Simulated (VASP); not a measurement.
A run of VASP 6.6.1 is set up as follows.

Contents of INCAR:

```
  PREC = Accurate
  ENCUT = 520
  EDIFF = 1E-7
  ISMEAR = -1
  SIGMA = 0.01
  LREAL = Auto
  LASPH = T
  NELM = 60
  ALGO = Normal
  ISIF = 2
  LWAVE = F
  LCHARG = T
  GGA = PE
  LELF = T
  LVHAR = T
  NBANDS = 129
  NELECT = 202.0
```

KPOINTS

```
Automatic mesh
0
Gamma
  1 1 1
  0.25 0.25 0.25
```

Contents of POSCAR:

```
TiSi18N24
1.0
    7.6633883300      0.0000000000      0.0000000000
   -3.8316941700      6.6366889800      0.0000000000
    0.0000000000      0.0000000000      8.7784169900
Si N Ti
18 24 1
Direct
    0.2275387125      0.8247361021      0.2490682548
    0.4066608372      0.2316090154      0.0851167131
    0.8212523853      0.5901151933      0.0845686644
    0.1752784356      0.4065819580      0.2487045218
    0.5895410269      0.7651554887      0.2487834655
    0.7670565905      0.1724322178      0.0850220491
    0.2333919342      0.8269918956      0.5812304207
    0.4088301922      0.2338455222      0.4141107678
    0.8215208782      0.5898533157      0.4143416751
    0.1754570118      0.4151550582      0.5811372376
    0.5902905889      0.7623176278      0.5806185792
    0.7686952557      0.1727160943      0.4144489837
    0.2268218725      0.8243291220      0.9190143290
    0.4098404785      0.2374896586      0.7545296615
    0.8238351637      0.5887405620      0.7525124413
    0.1760460889      0.4070900427      0.9197474908
    0.5910257327      0.7671879781      0.9185434013
    0.7652223717      0.1719221744      0.7533023332
    0.3302831128      0.6671831411      0.2519837008
    0.6652899831      0.3301394727      0.0845205919
    0.9659620146      0.6663723452      0.2505676140
    0.2944940927      0.9697709233      0.0832487225
    0.6669123700      0.6976082522      0.0828390814
    0.3330394315      0.3035094768      0.2505786638
    0.0298043024      0.3278972401      0.0833567146
    0.6987735184      0.0268400403      0.2511001702
    0.3342815384      0.6713031172      0.5853926745
    0.6665526013      0.3297633815      0.4213742642
    0.9676877344      0.6802690338      0.5835671746
    0.2921718370      0.9713578592      0.4171426356
    0.6621219150      0.6911640750      0.4158445656
    0.3201514435      0.2925877657      0.5846924344
    0.0313575733      0.3264222576      0.4171435470
    0.7187928455      0.0279092482      0.5842924762
    0.3312433631      0.6679842936      0.9128287035
    0.6660909792      0.3302609188      0.7479915807
    0.9660266030      0.6638233332      0.9171765262
    0.2790820792      0.9717603190      0.7483205694
    0.6795181250      0.7086062062      0.7481826174
    0.3362789930      0.3071921867      0.9186366983
    0.0316323045      0.3153885931      0.7483166962
    0.6972488597      0.0280564602      0.9170624965
    0.0141888450      0.0158500723      0.6401746473
```

Potentials or basis: VASP PAW PBE potentials, release 64 (Si, N, Ti_sv).

Launch:

```sh
$ cat potpaw_PBE.64/Si/POTCAR potpaw_PBE.64/N/POTCAR potpaw_PBE.64/Ti_sv/POTCAR > POTCAR
$ mpirun -np 1 vasp_std > vasp.out
```

(1) Estimate the largest force.

## Answers

(1) 1.154 eV/Å.

Caveat: the k points lie up to 0.95 Å⁻¹ apart; the cell carries a net charge on a neutralising background, which shifts energy and pressure.

The PBE single point behind this (43 atoms in its input) took 15 min of wall time on one MPI rank of Intel Xeon 6975P-C (Granite Rapids). The host was shared, so the time is rough.
